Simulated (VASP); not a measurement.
# Mn in VASP: single point with revPBE

Aim: the single point of Mn with revPBE.

Everything below comes from runs of VASP 6.6.1. Logs are shortened: lines on timing, memory, paths and dates and some standing lists are left out, and cuts for length are marked.

**1. The cell of the first run**

The typed cell holds 2 atoms: a = 2.496 Å, b = 2.496 Å, c = 4.033 Å, α = 90.00°, β = 90.00°, γ = 119.99°.

**2. Single point, revPBE**

INCAR

```
PREC = Accurate
ENCUT = 520
EDIFF = 1E-6
ISMEAR = -1
SIGMA = 0.1
LREAL = F
LASPH = T
NELM = 80
ALGO = Normal
ISIF = 2
LWAVE = F
LCHARG = F
GGA = RE
ISYM = 0
NBANDS = 20
```

KPOINTS

```
regular mesh
0
Gamma
  14 14 10
```

POSCAR

```
Mn
1.0
   -1.3788793235      1.6775134591      1.2299342394
    1.6775134591     -1.3788793235      1.2299342394
    2.8108364286      2.8108364286     -0.6829852731
Mn
2
Direct
    0.0416895037      0.9583104963      0.0000000000
    0.7083104963      0.2916895037      0.5000000000
```

Potentials or basis: VASP PAW PBE potentials, release 64 (Mn_pv).

Command:

```console
cat potpaw_PBE.64/Mn_pv/POTCAR > POTCAR
mpirun -np 1 vasp_std > vasp.out
```

OUTCAR:

```text
PREC = Accurate
   ENCUT = 520
   EDIFF = 1E-6
   ISMEAR = -1
   LREAL = F
   LASPH = T
   NELM = 80
   ISIF = 2
   GGA = RE
   ISYM = 0

 ion  position               nearest neighbor table
   1  0.042  0.958  0.000-   2 2.48   2 2.48   2 2.48   2 2.48   2 2.48   2 2.48
   2  0.708  0.292  0.500-   1 2.48   1 2.48   1 2.48   1 2.48   1 2.48   1 2.48

IMPORTANT INFORMATION: All symmetrisations will be switched off!
NOSYMM: (Re-)initialisation of all symmetry stuff for point group C_1.

----------------------------------------------------------------------------------------

                                     Primitive cell

  volume of cell :      21.7562

  direct lattice vectors                    reciprocal lattice vectors
    -1.378879324  1.677513459  1.229934239    -0.115617303  0.211565775  0.394877417
     1.677513459 -1.378879324  1.229934239     0.211565775 -0.115617303  0.394877417
     2.810836429  2.810836429 -0.682985273     0.172786026  0.172786026 -0.041953304

  length of vectors
     2.495615721  2.495615721  4.033369775     0.462661445  0.462661445  0.247931646

  position of ions in fractional coordinates (direct lattice)
     0.041689504  0.958310496  1.000000000
     0.708310496  0.291689504  0.500000000

  ion indices of the primitive-cell ions
   primitive index   ion index
                 1           1
                 2           2

----------------------------------------------------------------------------------------

 KPOINTS: regular mesh

Automatic generation of k-mesh.
 Grid dimensions read from file:
 generate k-points for:   14   14   10

 Generating k-lattice:

  Cartesian coordinates                     Fractional coordinates (reciprocal lattice)
    -0.008258379  0.015111841  0.028205530     0.071428571  0.000000000  0.000000000
     0.015111841 -0.008258379  0.028205530     0.000000000  0.071428571  0.000000000
     0.017278603  0.017278603 -0.004195330     0.000000000  0.000000000  0.100000000

  Length of vectors
     0.033047246  0.033047246  0.024793165

  Shift w.r.t. Gamma in fractional coordinates (k-lattice)
     0.000000000  0.000000000  0.000000000

 Subroutine IBZKPT returns following result:
 ===========================================

 Found    984 irreducible k-points:

 Following reciprocal coordinates:
            Coordinates               Weight
  0.000000  0.000000  0.000000      1.000000
  0.071429 -0.000000 -0.000000      2.000000
  0.000000 -0.071429  0.000000      2.000000
  0.142857  0.000000  0.000000      2.000000
  0.000000 -0.142857  0.000000      2.000000
  0.214286  0.000000 -0.000000      2.000000
[... 16 lines left out ...]
  0.357143  0.071429 -0.000000      2.000000
 -0.071429 -0.357143  0.000000      2.000000
 [... further k-points ...]
   k-points           NKPTS =    984   k-points in BZ     NKDIM =    984   number of bands    NBANDS=     20
   number of dos      NEDOS =    301   number of ions     NIONS =      2
   total plane-waves  NPLWV =  12000
   dimension x,y,z NGX =    20 NGY =   20 NGZ =   30
   dimension x,y,z NGXF=    40 NGYF=   40 NGZF=   60
   ions per type =               2
   NGX,Y,Z   is equivalent  to a cutoff of  13.32, 13.32, 12.37 a.u.
   NGXF,Y,Z  is equivalent  to a cutoff of  26.65, 26.65, 24.73 a.u.
 SYSTEM =  unknown system
   PREC   = accura    normal or accurate (medium, high low for compatibility)
   ISTART =      0    job   : 0-new  1-cont  2-samecut
   ICHARG =      2    charge: 1-file 2-atom 10-const
   ISPIN  =      1    spin polarized calculation?
   LNONCOLLINEAR =      F non collinear calculations
   LSORBIT =      F    spin-orbit coupling
   LASPH  =      T    aspherical Exc in radial PAW
   ENCUT  =  520.0 eV  38.22 Ry    6.18 a.u.   4.64  4.64  7.50*2*pi/ulx,y,z
   NELM   =     80;   NELMIN=  2; NELMDL= -5     # of ELM steps
   EDIFF  = 0.1E-05   stopping-criterion for ELM
   LREAL  =      F    real-space projection
   EDIFFG = 0.1E-04   stopping-criterion for IOM
   NSW    =      0    number of steps for IOM
   IBRION =     -1    ionic relax: 0-MD 1-quasi-New 2-CG
   NFREE  =      0    steps in history (QN), initial steepest desc. (CG)
   ISIF   =      2    stress and relaxation
   ISYM   =      0    0-nonsym 1-usesym 2-fastsym
   POTIM  = 0.5000    time-step for ionic-motion
   TEBEG  =    0.0;   TEEND  =   0.0 temperature during run
   PSTRESS=    0.0 pullay stress
   NELECT =      26.0000    total number of electrons
   NUPDOWN=      -1.0000    fix difference up-down
   EMIN   =  10.00;   EMAX   =-10.00  energy-range for DOS
   EFERMI =   0.00;   METHOD = LEGACY
   ISMEAR =    -1;   SIGMA  =   0.10  broadening in eV -4-tet -1-fermi 0-gaus
   EFERMI_NEDOS =   21; number of points for ismear=-14 and -15
   IALGO  =     38    algorithm
   IMIX   =      4    mixing-type and parameters
     AMIX     =   0.40;   BMIX     =  1.00
     AMIX_MAG =   1.60;   BMIX_MAG =  1.00
  volume/ion in A,a.u.               =      10.88        73.41
  Fermi-wavevector in a.u.,A,eV,Ry     =   1.737288  3.282998 41.064687  3.018169
  Thomas-Fermi vector in A             =   2.810540
   LORBIT       =      0    0 simple, 1 ext, 2 COOP (PROOUT), +10 PAW based schemes
   GGA     = RE    functional components
   LHFCALC =     F    Hartree Fock is set to
   AEXX    =    0.0000 exact exchange contribution
   IVDW    =     0    specifies the selected vdW correction
   LEPSILON=     F    determine dielectric tensor
   LRPA    =     F    only Hartree local field effects (RPA)
 non-spin polarized calculation
  energy-cutoff  :      520.00
  volume of cell :       21.76
 maximum number of plane-waves:       602
   NGX =  9   NGY =  9   NGZ = 15

 number of electron      26.0000033 magnetization

 Free energy of the ion-electron system (eV)
  ---------------------------------------------------
  ext. energy  EPLUGINS =         0.00000000
  ---------------------------------------------------
  free energy    TOTEN  =       -17.07074588 eV

  energy without entropy =      -16.97477923  energy(sigma->0) =      -17.02276255

 E-fermi :  10.2932     XC(G=0): -13.8557

 val. band max:       10.2916454868   @ k =   0.0000   0.2143  -0.3000
 cond. band min:      10.3002874199   @ k =   0.1429   0.1429   0.1000
 fundamental gap:      0.0086419330
 Fermi energy:        10.2931734600

 k-point     1 :       0.0000    0.0000    0.0000
  band No.  band energies     occupation
      1     -38.0078      2.00000
      2     -37.3818      2.00000
      3     -37.3816      2.00000
      4     -37.2806      2.00000
      5     -37.2805      2.00000
      6     -37.2641      2.00000
[... 12 lines left out ...]
     19      19.4567      0.00000
     20      30.8965      0.00000

 k-point     2 :       0.0714   -0.0000   -0.0000
  band No.  band energies     occupation
      1     -37.9957      2.00000
      2     -37.4082      2.00000
      3     -37.3902      2.00000
      4     -37.3082      2.00000
      5     -37.2845      2.00000
      6     -37.2688      2.00000
[... 12 lines left out ...]
     19      19.4574      0.00000
     20      30.5276      0.00000

 k-point     3 :       0.0000   -0.0714    0.0000
  band No.  band energies     occupation
      1     -37.9957      2.00000
      2     -37.4082      2.00000
      3     -37.3902      2.00000
      4     -37.3082      2.00000
      5     -37.2845      2.00000
      6     -37.2688      2.00000
[... 12 lines left out ...]
     19      19.4574      0.00000
     20      30.5276      0.00000

 k-point     4 :       0.1429    0.0000    0.0000
  band No.  band energies     occupation
      1     -37.9605      2.00000
      2     -37.4828      2.00000
      3     -37.4137      2.00000
      4     -37.3845      2.00000
      5     -37.2960      2.00000
      6     -37.2829      2.00000
[... 12 lines left out ...]
     19      19.4681      0.00000
     20      28.7510      0.00000

 k-point     5 :       0.0000   -0.1429    0.0000
  band No.  band energies     occupation
      1     -37.9605      2.00000
      2     -37.4828      2.00000
      3     -37.4137      2.00000
      4     -37.3845      2.00000
      5     -37.2960      2.00000
      6     -37.2829      2.00000
[... 12 lines left out ...]
     19      19.4681      0.00000
     20      28.7510      0.00000

 k-point     6 :       0.2143    0.0000   -0.0000
  band No.  band energies     occupation
      1     -37.9061      2.00000
      2     -37.5914      2.00000
      3     -37.4922      2.00000
      4     -37.4465      2.00000
      5     -37.3135      2.00000
      6     -37.3067      2.00000
[... 12 lines left out ...]
     19      19.5047      0.00000
     20      26.0576      0.00000

 k-point     7 :      -0.0000   -0.2143    0.0000
  band No.  band energies     occupation
      1     -37.9061      2.00000
      2     -37.5914      2.00000
      3     -37.4922      2.00000
      4     -37.4465      2.00000
      5     -37.3135      2.00000
      6     -37.3067      2.00000
[... 12 lines left out ...]
     19      19.5047      0.00000
     20      26.0576      0.00000
[... 277 lines left out ...]
 k-point    20 :      -0.0714   -0.2143    0.0000
  band No.  band energies     occupation
      1     -37.8662      2.00000
      2     -37.6524      2.00000
      3     -37.5733      2.00000
      4     -37.4611      2.00000
      5     -37.3367      2.00000
      6     -37.3259      2.00000
[... 12 lines left out ...]
     19      19.5667      0.00000
     20      24.7407      0.00000

 k-point    21 :       0.2857    0.0714   -0.0000
  band No.  band energies     occupation
      1     -37.7963      2.00000
      2     -37.7673      2.00000
      3     -37.6702      2.00000
      4     -37.5045      2.00000
      5     -37.3634      2.00000
      6     -37.3589      2.00000
[... 12 lines left out ...]
     19      19.4566      0.00000
     20      22.4510      0.00000

 k-point    22 :      -0.0714   -0.2857    0.0000
  band No.  band energies     occupation
      1     -37.7963      2.00000
      2     -37.7673      2.00000
      3     -37.6702      2.00000
      4     -37.5045      2.00000
      5     -37.3634      2.00000
      6     -37.3589      2.00000
[... 12 lines left out ...]
     19      19.4566      0.00000
     20      22.4510      0.00000

 k-point    23 :       0.3571    0.0714   -0.0000
  band No.  band energies     occupation
      1     -37.8600      2.00000
      2     -37.7478      2.00000
      3     -37.7280      2.00000
      4     -37.5372      2.00000
      5     -37.4057      2.00000
      6     -37.3769      2.00000
[... 12 lines left out ...]
     19      20.1415      0.00000
     20      21.8279      0.00000

 k-point    24 :      -0.0714   -0.3571    0.0000
  band No.  band energies     occupation
      1     -37.8600      2.00000
      2     -37.7478      2.00000
      3     -37.7280      2.00000
      4     -37.5372      2.00000
      5     -37.4057      2.00000
      6     -37.3769      2.00000
[... 12 lines left out ...]
     19      20.1415      0.00000
     20      21.8279      0.00000

 [... further k-points ...]

------------------------ aborting loop because EDIFF is reached ----------------------------------------

  FORCE on cell =-STRESS in cart. coord.  units (eV):
  Direction    XX          YY          ZZ          XY          YZ          ZX
  --------------------------------------------------------------------------------------
  -------------------------------------------------------------------------------------
  Total       -0.0030908     -0.0030914      0.0016749     -0.0087788      0.0029502      0.0029504
  in kB       -0.2276117     -0.2276580      0.1233461     -0.6464896      0.2172566      0.2172722
  external PRESSURE =      -0.1106412 kB  Pullay stress =       0.0000000 kB

 VOLUME and BASIS-vectors are now :
 -----------------------------------------------------------------------------
  energy-cutoff  :      520.00
  volume of cell :       21.76
      direct lattice vectors                 reciprocal lattice vectors
    -1.378879324  1.677513459  1.229934239    -0.115617303  0.211565775  0.394877417
     1.677513459 -1.378879324  1.229934239     0.211565775 -0.115617303  0.394877417
     2.810836429  2.810836429 -0.682985273     0.172786026  0.172786026 -0.041953304

 POSITION                                       TOTAL-FORCE (eV/Angst)
 -----------------------------------------------------------------------------------
      1.55009     -1.25146      1.22993         0.000024     -0.000024      0.000000
      0.91806      2.19141      0.88844        -0.000024      0.000024     -0.000000
 -----------------------------------------------------------------------------------
    total drift:                                0.000000     -0.000001     -0.000000

  FREE ENERGIE OF THE ION-ELECTRON SYSTEM (eV)
  ---------------------------------------------------
  free  energy   TOTEN  =       -17.0707458782 eV

  energy  without entropy=      -16.9747792296  energy(sigma->0) =      -17.02276255
```

Run time: 3.1 min. Hardware: 1 thread of Intel Xeon 6975P-C (Granite Rapids), shared host; peak memory 0.41 GiB.

Results:

```yaml
Free_energy: -17.0707 eV
Pressure: 0.0 GPa
Band_gap_on_the_k_mesh: zero (band 13 reaches 11.40 eV, above the bottom of band 14 at 9.28 eV)
```

Stress tensor (GPa, compression positive):
```
-0.02 -0.06  0.02
-0.06 -0.02  0.02
 0.02  0.02  0.01
```

Caveat: the PAW data sets were made with another functional, which shifts forces and pressure a little; the run has no spin polarisation.
